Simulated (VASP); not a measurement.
# InSb in VASP: a series of runs

The runs below take InSb through single point, with PBE+D3(BJ).

All numbers are computed with VASP 6.6.1; they aren't measurements. Logs are shortened: lines on timing, memory, paths and dates and some standing lists are left out, and cuts for length are marked.

## 1. The cell of the first run

The cell holds a slab with vacuum, 4 atoms: a = 4.645 Å, b = 4.645 Å, c = 19.049 Å, α = 90.00°, β = 90.00°, γ = 120.00°.

## 2. Single point, PBE+D3(BJ) (layers slid over each other)

File INCAR:

```
SYSTEM = InSb
PREC = Accurate ; ENCUT = 400
EDIFF = 1E-6 ; ISMEAR = 0
SIGMA = 0.05 ; LREAL = .False.
LASPH = .True. ; NELM = 120
ALGO = Normal ; ISIF = 2
LWAVE = .False. ; LCHARG = .False.
LDIPOL = .True. ; IDIPOL = 3
DIPOL = 0.5 0.5 0.377 ; GGA = PE
IVDW = 12 ; NBANDS = 26
GGA_COMPAT = .False. ; NELMDL = -8
```

File KPOINTS:

```
regular mesh
0
Gamma
  6 6 1
  0 0 0
```

File POSCAR:

```
InSb
1.0
    4.6453220953      0.0000000000      0.0000000000
   -2.3226610477      4.0229669433      0.0000000000
    0.0000000000      0.0000000000     19.0491157136
In Sb
2 2
Direct
    0.3333333333      0.6666666667      0.2768925307
    0.0000000000      1.6666666667      0.5170379487
    0.6666666667      0.3333333333      0.2362314381
    0.3333333333      1.3333333333      0.4763768562
```

Potentials or basis: VASP PAW PBE potentials, release 64 (In_d, Sb).

Command:

```console
$ cat potpaw_PBE.64/In_d/POTCAR potpaw_PBE.64/Sb/POTCAR > POTCAR
$ mpirun -np 1 vasp_std > vasp.out
```

OUTCAR:

```text
SYSTEM = InSb
   PREC = Accurate
   ENCUT = 400
   EDIFF = 1E-6
   ISMEAR = 0
   LREAL = .False.
   LASPH = .True.
   NELM = 120
   ISIF = 2
   GGA = PE
   IVDW = 12
   NELMDL = -8
 IVDW          = 12

 ion  position               nearest neighbor table
   1  0.333  0.667  0.277-   3 2.79   3 2.79   3 2.79
   2  0.000  0.667  0.517-   4 2.79   4 2.79   4 2.79
   3  0.667  0.333  0.236-   1 2.79   1 2.79   1 2.79
   4  0.333  0.333  0.476-   2 2.79   2 2.79   2 2.79

  LATTYP: Found a hexagonal cell.
 ALAT       =     4.6453220953
 C/A-ratio  =     4.1007093422

  Lattice vectors:

 A1 = (   4.6453220953,   0.0000000000,   0.0000000000)
 A2 = (  -2.3226610477,   4.0229669433,   0.0000000000)
 A3 = (   0.0000000000,   0.0000000000,  19.0491157136)

Analysis of symmetry for initial positions (statically):
=====================================================================
 Subroutine PRICEL returns:
 Original cell was already a primitive cell.

 Routine SETGRP: Setting up the symmetry group for a
 hexagonal supercell.

 Subroutine GETGRP returns: Found  1 space group operations
 (whereof  1 operations were pure point group operations)
 out of a pool of 24 trial point group operations.

The static configuration has the point symmetry C_1 .

Analysis of symmetry for dynamics (positions and initial velocities):
=====================================================================
 Subroutine PRICEL returns:
 Original cell was already a primitive cell.

 Routine SETGRP: Setting up the symmetry group for a
 hexagonal supercell.

 Subroutine GETGRP returns: Found  1 space group operations
 (whereof  1 operations were pure point group operations)
 out of a pool of 24 trial point group operations.

The dynamic configuration has the point symmetry C_1 .

 Subroutine INISYM returns: Found  1 space group operations
 (whereof  1 operations are pure point group operations),
 and found     1 'primitive' translations

----------------------------------------------------------------------------------------

                                     Primitive cell

  volume of cell :     355.9894

  direct lattice vectors                    reciprocal lattice vectors
     4.645322095  0.000000000  0.000000000     0.215270326  0.124286380  0.000000000
    -2.322661048  4.022966943  0.000000000     0.000000000  0.248572761  0.000000000
     0.000000000  0.000000000 19.049115714     0.000000000  0.000000000  0.052495875

  length of vectors
     4.645322095  4.645322095 19.049115714     0.248572761  0.248572761  0.052495875

  position of ions in fractional coordinates (direct lattice)
     0.333333333  0.666666667  0.276892531
     1.000000000  0.666666667  0.517037949
     0.666666667  0.333333333  0.236231438
     0.333333333  0.333333333  0.476376856

  ion indices of the primitive-cell ions
   primitive index   ion index
                 1           1
                 2           2
                 3           3
                 4           4

----------------------------------------------------------------------------------------

 KPOINTS: regular mesh

Automatic generation of k-mesh.
 Grid dimensions read from file:
 generate k-points for:    6    6    1

 Generating k-lattice:

  Cartesian coordinates                     Fractional coordinates (reciprocal lattice)
     0.035878388  0.020714397  0.000000000     0.166666667  0.000000000  0.000000000
     0.000000000  0.041428793  0.000000000     0.000000000  0.166666667  0.000000000
     0.000000000  0.000000000  0.052495875     0.000000000  0.000000000  1.000000000

  Length of vectors
     0.041428793  0.041428793  0.052495875

  Shift w.r.t. Gamma in fractional coordinates (k-lattice)
     0.000000000  0.000000000  0.000000000

 Subroutine IBZKPT returns following result:
 ===========================================

 Found     20 irreducible k-points:

 Following reciprocal coordinates:
            Coordinates               Weight
  0.000000  0.000000  0.000000      1.000000
  0.166667 -0.000000  0.000000      2.000000
  0.000000  0.166667  0.000000      2.000000
 -0.166667  0.166667  0.000000      2.000000
  0.333333 -0.000000  0.000000      2.000000
  0.000000  0.333333  0.000000      2.000000
[... 12 lines left out ...]
  0.500000 -0.166667  0.000000      2.000000
  0.333333  0.333333  0.000000      2.000000
   k-points           NKPTS =     20   k-points in BZ     NKDIM =     20   number of bands    NBANDS=     26
   number of dos      NEDOS =    301   number of ions     NIONS =      4
   total plane-waves  NPLWV = 113400
   dimension x,y,z NGX =    30 NGY =   30 NGZ =  126
   dimension x,y,z NGXF=    60 NGYF=   60 NGZF=  252
   ions per type =               2   2
   NGX,Y,Z   is equivalent  to a cutoff of  10.74, 10.74, 11.00 a.u.
   NGXF,Y,Z  is equivalent  to a cutoff of  21.47, 21.47, 21.99 a.u.
 SYSTEM =  InSb
   PREC   = accura    normal or accurate (medium, high low for compatibility)
   ISTART =      0    job   : 0-new  1-cont  2-samecut
   ICHARG =      2    charge: 1-file 2-atom 10-const
   ISPIN  =      1    spin polarized calculation?
   LNONCOLLINEAR =      F non collinear calculations
   LSORBIT =      F    spin-orbit coupling
   LASPH  =      T    aspherical Exc in radial PAW
   ENCUT  =  400.0 eV  29.40 Ry    5.42 a.u.   7.58  7.58 31.06*2*pi/ulx,y,z
   NELM   =    120;   NELMIN=  2; NELMDL= -8     # of ELM steps
   EDIFF  = 0.1E-05   stopping-criterion for ELM
   LREAL  =      F    real-space projection
   EDIFFG = 0.1E-04   stopping-criterion for IOM
   NSW    =      0    number of steps for IOM
   IBRION =     -1    ionic relax: 0-MD 1-quasi-New 2-CG
   NFREE  =      0    steps in history (QN), initial steepest desc. (CG)
   ISIF   =      2    stress and relaxation
   ISYM   =      2    0-nonsym 1-usesym 2-fastsym
   POTIM  = 0.5000    time-step for ionic-motion
   TEBEG  =    0.0;   TEEND  =   0.0 temperature during run
   PSTRESS=    0.0 pullay stress
   NELECT =      36.0000    total number of electrons
   NUPDOWN=      -1.0000    fix difference up-down
   EMIN   =  10.00;   EMAX   =-10.00  energy-range for DOS
   EFERMI =   0.00;   METHOD = LEGACY
   ISMEAR =     0;   SIGMA  =   0.05  broadening in eV -4-tet -1-fermi 0-gaus
   EFERMI_NEDOS =   21; number of points for ismear=-14 and -15
   IALGO  =     38    algorithm
   IMIX   =      4    mixing-type and parameters
     AMIX     =   0.40;   BMIX     =  1.00
     AMIX_MAG =   1.60;   BMIX_MAG =  1.00
  volume/ion in A,a.u.               =      89.00       600.58
  Fermi-wavevector in a.u.,A,eV,Ry     =   0.762717  1.441326  7.915011  0.581737
  Thomas-Fermi vector in A             =   1.862240
   LORBIT       =      0    0 simple, 1 ext, 2 COOP (PROOUT), +10 PAW based schemes
   GGA     = PE    functional components
   LHFCALC =     F    Hartree Fock is set to
   AEXX    =    0.0000 exact exchange contribution
   IVDW    =    12    specifies the selected vdW correction
   LEPSILON=     F    determine dielectric tensor
   LRPA    =     F    only Hartree local field effects (RPA)
 non-spin polarized calculation
 Gauss-broadening in eV      SIGMA  =   0.05
  energy-cutoff  :      400.00
  volume of cell :      355.99
 maximum number of plane-waves:      6493
   NGX = 15   NGY = 15   NGZ = 63

 number of electron      36.0000013 magnetization

 dipolmoment           0.000000      0.000000     -0.134637 electrons x Angstroem

 Free energy of the ion-electron system (eV)
  ---------------------------------------------------
  ext. energy  EPLUGINS =         0.00000000
  ---------------------------------------------------
  free energy    TOTEN  =       -12.42820717 eV

  energy without entropy =      -12.42805022  energy(sigma->0) =      -12.42812870

 E-fermi :  -0.8013     XC(G=0):  -4.1626

 val. band max:       -0.8871558307   @ k =   0.0000   0.0000   0.0000
 cond. band min:      -0.7246792609   @ k =   0.0000   0.0000   0.0000
 fundamental gap:      0.1624765698
 Fermi energy:        -0.8013100077

 k-point     1 :       0.0000    0.0000    0.0000
  band No.  band energies     occupation
      1     -15.7284      2.00000
      2     -15.6668      2.00000
      3     -15.6654      2.00000
      4     -15.5951      2.00000
      5     -15.5907      2.00000
      6     -15.1074      2.00000
[... 18 lines left out ...]
     25       3.1550      0.00000
     26       3.2215      0.00000

 k-point     2 :       0.1667   -0.0000    0.0000
  band No.  band energies     occupation
      1     -15.7238      2.00000
      2     -15.6716      2.00000
      3     -15.6655      2.00000
      4     -15.5968      2.00000
      5     -15.5860      2.00000
      6     -15.1031      2.00000
[... 18 lines left out ...]
     25       3.3430      0.00000
     26       3.4425      0.00000

 k-point     3 :       0.0000    0.1667    0.0000
  band No.  band energies     occupation
      1     -15.7237      2.00000
      2     -15.6720      2.00000
      3     -15.6650      2.00000
      4     -15.5972      2.00000
      5     -15.5858      2.00000
      6     -15.1029      2.00000
[... 18 lines left out ...]
     25       3.3638      0.00000
     26       3.4552      0.00000

 k-point     4 :      -0.1667    0.1667    0.0000
  band No.  band energies     occupation
      1     -15.7245      2.00000
      2     -15.6723      2.00000
      3     -15.6646      2.00000
      4     -15.5932      2.00000
      5     -15.5892      2.00000
      6     -15.1029      2.00000
[... 18 lines left out ...]
     25       3.3214      0.00000
     26       3.4857      0.00000

 k-point     5 :       0.3333   -0.0000    0.0000
  band No.  band energies     occupation
      1     -15.7168      2.00000
      2     -15.6815      2.00000
      3     -15.6642      2.00000
      4     -15.6017      2.00000
      5     -15.5741      2.00000
      6     -15.0973      2.00000
[... 18 lines left out ...]
     25       4.4728      0.00000
     26       4.5116      0.00000

 k-point     6 :       0.0000    0.3333    0.0000
  band No.  band energies     occupation
      1     -15.7164      2.00000
      2     -15.6819      2.00000
      3     -15.6636      2.00000
      4     -15.6023      2.00000
      5     -15.5739      2.00000
      6     -15.0965      2.00000
[... 311 lines left out ...]
 k-point    17 :      -0.3333    0.5000    0.0000
  band No.  band energies     occupation
      1     -15.7151      2.00000
      2     -15.6837      2.00000
      3     -15.6649      2.00000
      4     -15.5998      2.00000
      5     -15.5720      2.00000
      6     -15.0921      2.00000
[... 18 lines left out ...]
     25       4.2977      0.00000
     26       4.8341      0.00000

 k-point    18 :       0.1667    0.3333    0.0000
  band No.  band energies     occupation
      1     -15.7115      2.00000
      2     -15.6856      2.00000
      3     -15.6650      2.00000
      4     -15.6031      2.00000
      5     -15.5701      2.00000
      6     -15.0922      2.00000
[... 18 lines left out ...]
     25       4.3844      0.00000
     26       4.7903      0.00000

 k-point    19 :       0.5000   -0.1667    0.0000
  band No.  band energies     occupation
      1     -15.7127      2.00000
      2     -15.6852      2.00000
      3     -15.6651      2.00000
      4     -15.6017      2.00000
      5     -15.5707      2.00000
      6     -15.0930      2.00000
[... 18 lines left out ...]
     25       4.4612      0.00000
     26       4.8443      0.00000

 k-point    20 :       0.3333    0.3333    0.0000
  band No.  band energies     occupation
      1     -15.7085      2.00000
      2     -15.6875      2.00000
      3     -15.6664      2.00000
      4     -15.6010      2.00000
      5     -15.5707      2.00000
      6     -15.0878      2.00000
[... 18 lines left out ...]
     25       4.3816      0.00000
     26       4.8067      0.00000

------------------------ aborting loop because EDIFF is reached ----------------------------------------

 vacuum level on the upper side and lower side of the slab       (xc-potential included)        -0.636         0.617

 Edisp (eV)   -0.77909

 E8    (eV) :    -0.3855

  FORCE on cell =-STRESS in cart. coord.  units (eV):
  Direction    XX          YY          ZZ          XY          YZ          ZX
  --------------------------------------------------------------------------------------
  -------------------------------------------------------------------------------------
  Total       0.00449    -0.18210    -0.76773     0.04755     0.20793    -0.26832
  in kB       0.02020    -0.81957    -3.45525     0.21403     0.93581    -1.20762
  external pressure =       -1.42 kB  Pullay stress =        0.00 kB

 VOLUME and BASIS-vectors are now :
 -----------------------------------------------------------------------------
  energy-cutoff  :      400.00
  volume of cell :      355.99
      direct lattice vectors                 reciprocal lattice vectors
     4.645322095  0.000000000  0.000000000     0.215270326  0.124286380  0.000000000
    -2.322661048  4.022966943  0.000000000     0.000000000  0.248572761  0.000000000
     0.000000000  0.000000000 19.049115714     0.000000000  0.000000000  0.052495875

 POSITION                                       TOTAL-FORCE (eV/Angst)
 -----------------------------------------------------------------------------------
     -0.00000      2.68198      5.27456         0.002731     -0.032453      0.206898
     -1.54844      2.68198      9.84912         0.034076     -0.033078      0.010207
      2.32266      1.34099      4.50000         0.062329     -0.024266     -0.011567
      0.77422      1.34099      9.07456        -0.099136      0.089797     -0.205537
 -----------------------------------------------------------------------------------
    total drift:                               -0.000183     -0.000592     -0.001284

  FREE ENERGIE OF THE ION-ELECTRON SYSTEM (eV)
  ---------------------------------------------------
  free  energy   TOTEN  =       -13.2072936914 eV

  energy  without entropy=      -13.2071367341  energy(sigma->0) =      -13.20721521

 vacuum level on the upper side and lower side of the slab         2.923         4.225
```

Run time: 1.7 min. Hardware: 1 thread of AMD EPYC 9R45 (Zen 5), shared host; peak memory 0.36 GiB.

Results:

```yaml
Free_energy: -13.2073 eV
Largest_force: 0.245 eV/Å
Band_gap_on_the_k_mesh: 0.16 eV
Dispersion_energy_per_atom: -0.195 eV
```

Forces in eV/Å, atoms in the order of the input:
```
In   0.003 -0.032  0.207
In   0.034 -0.033  0.010
Sb   0.062 -0.024 -0.012
Sb  -0.099  0.090 -0.206
```

Caveat: the cell differs from its parent crystal (layers slid over each other); spin-orbit coupling is left out, which moves the levels of the heavy elements.

## 3. Single point, PBE+D3(BJ) (layers slid over each other)

File INCAR:

```
SYSTEM = InSb
ALGO     = Normal         ! electronic algorithm
DIPOL    = 0.5 0.5 0.377
EDIFF    = 1E-6           ! SCF threshold, eV
ENCUT    = 400            ! plane-wave cutoff, eV
GGA      = PE             ! functional
GGA_COMPAT= .False.      
IDIPOL   = 3            
ISIF     = 2              ! what is computed and relaxed
ISMEAR   = 0              ! smearing method
IVDW     = 12             ! dispersion correction
LASPH    = .True.         ! aspherical terms in the spheres
LCHARG   = .True.         ! write CHGCAR
LDIPOL   = .True.       
LELF     = .True.         ! ELF
LREAL    = .False.        ! projectors in reciprocal space
LVACPOTAV= .True.       
LVHAR    = .True.       
LWAVE    = .False.        ! write WAVECAR
NBANDS   = 26             ! bands
NELM     = 120            ! most SCF steps
NELMDL   = -8           
PREC     = Accurate       ! precision mode
SIGMA    = 0.05           ! smearing width, eV
```

File KPOINTS:

```
k-points
0
Gamma
  6 6 1
  0 0 0
```

File POSCAR:

```
InSb
1.0
    4.6453220953      0.0000000000      0.0000000000
   -2.3226610477      4.0229669433      0.0000000000
    0.0000000000      0.0000000000     19.0491157136
In Sb
2 2
Direct
    0.3333333333      0.6666666667      0.2768925307
    0.0000000000      1.8888888889      0.5170379487
    0.6666666667      0.3333333333      0.2362314381
    0.3333333333      1.5555555556      0.4763768562
```

Potentials or basis: VASP PAW PBE potentials, release 64 (In_d, Sb).

Command:

```console
$ cat potpaw_PBE.64/In_d/POTCAR potpaw_PBE.64/Sb/POTCAR > POTCAR
$ mpirun -np 1 vasp_std > vasp.out
```

Wall time 2 min (1 thread of AMD EPYC 9R45 (Zen 5), shared host); peak memory 0.36 GiB.

Results (log left out):

```yaml
Free_energy: -13.2893 eV
Largest_force: 0.355 eV/Å
Band_gap_on_the_k_mesh: 0.06 eV
Dispersion_energy_per_atom: -0.194 eV
```

Forces on the atoms (eV/Å):
```
In   0.008 -0.015  0.355
In   0.016 -0.024 -0.047
Sb   0.021 -0.029 -0.028
Sb  -0.045  0.068 -0.280
```

Levels at points of the mesh, in eV from the valence-band top:
```
           k point  band 16  band 17  band 18  band 19  band 20  band 21
(0.00, 0.00, 0.00)    -0.77     0.00     0.00     0.06     0.74     1.98
(0.50, 0.00, 0.00)    -1.52    -1.15    -0.56     0.58     1.44     1.58
(0.00, 0.50, 0.00)    -1.57    -1.16    -0.48     0.61     1.38     1.57
(0.50, 0.50, 0.00)    -1.46    -1.16    -0.63     0.50     1.54     1.55
```

Caveat: the cell differs from its parent crystal (layers slid over each other); spin-orbit coupling is left out, which moves the levels of the heavy elements.

## 4. Single point, PBE+D3(BJ) (layers slid over each other)

File INCAR:

```
SYSTEM = InSb
PREC = Accurate ; ENCUT = 400
EDIFF = 1E-6 ; ISMEAR = 0
SIGMA = 0.05 ; LREAL = .FALSE.
LASPH = .TRUE. ; NELM = 120
ALGO = Normal ; ISIF = 2
LWAVE = .FALSE. ; LCHARG = .FALSE.
LDIPOL = .TRUE. ; IDIPOL = 3
DIPOL = 0.5 0.5 0.377 ; GGA = PE
IVDW = 12 ; NBANDS = 26
GGA_COMPAT = .FALSE. ; NELMDL = -8
```

File KPOINTS:

```
Automatic mesh
0
G
  6 6 1
  0 0 0
```

File POSCAR:

```
InSb
1.0
    4.6453220953      0.0000000000      0.0000000000
   -2.3226610477      4.0229669433      0.0000000000
    0.0000000000      0.0000000000     19.0491157136
In Sb
2 2
Direct
    0.3333333333      0.6666666667      0.2768925307
    0.2222222222      1.6666666667      0.5170379487
    0.6666666667      0.3333333333      0.2362314381
    0.5555555556      1.3333333333      0.4763768562
```

Command:

```console
$ cat potpaw_PBE.64/In_d/POTCAR potpaw_PBE.64/Sb/POTCAR > POTCAR
$ mpirun -np 1 vasp_std > vasp.out
```

Wall time 2 min (1 thread of AMD EPYC 9R45 (Zen 5), shared host); peak memory 0.37 GiB.

The run converged. Its results:

- Free energy: -13.1292 eV
- Largest force: 0.152 eV/Å
- Band gap on the k mesh: 0.13 eV (least direct gap 0.25 eV)
- Dispersion energy per atom: -0.195 eV

Forces on the atoms (eV/Å):
```
In  -0.008 -0.006  0.099
In   0.031 -0.008  0.077
Sb   0.069 -0.006 -0.057
Sb  -0.092  0.020 -0.119
```

Levels at points of the mesh, in eV from the valence-band top:
| k point | band 14 | band 15 | band 16 | band 17 | band 18 | band 19 | band 20 | band 21 | band 22 | band 23 |
| --- | --- | --- | --- | --- | --- | --- | --- | --- | --- | --- |
| (0.00, 0.00, 0.00) | -2.26 | -0.66 | -0.65 | -0.13 | -0.13 | 0.13 | 0.60 | 2.23 | 3.44 | 3.48 |
| (0.50, 0.00, 0.00) | -5.12 | -1.81 | -1.41 | -1.28 | -0.49 | 0.61 | 1.07 | 1.79 | 2.28 | 4.74 |
| (0.00, 0.50, 0.00) | -5.11 | -1.81 | -1.43 | -1.28 | -0.44 | 0.47 | 1.17 | 1.78 | 2.27 | 4.69 |
| (0.50, 0.50, 0.00) | -5.11 | -1.81 | -1.39 | -1.28 | -0.46 | 0.36 | 1.26 | 1.78 | 2.30 | 4.64 |

Caveat: the cell differs from its parent crystal (layers slid over each other); spin-orbit coupling is left out, which moves the levels of the heavy elements.

## 5. Summary

```tsv
cell	gap on the mesh (eV)	largest force (eV/Å)
as given, atomic positions A	0.16	0.25
as given, atomic positions B	0.06	0.36
as given, atomic positions C	0.13	0.15
```

Alike in all rows: task single point; level PBE+D3(BJ); potentials or basis VASP PAW PBE potentials, release 64 (In_d, Sb); no spin polarisation; k mesh 6 × 6 × 1; cutoff (eV) 400; smearing gaussian 0.05 eV.

Caveats: spin-orbit coupling is left out, which moves the levels of the heavy elements.

Total energies depend on the potentials used, so only differences within one code and one set of settings carry meaning.
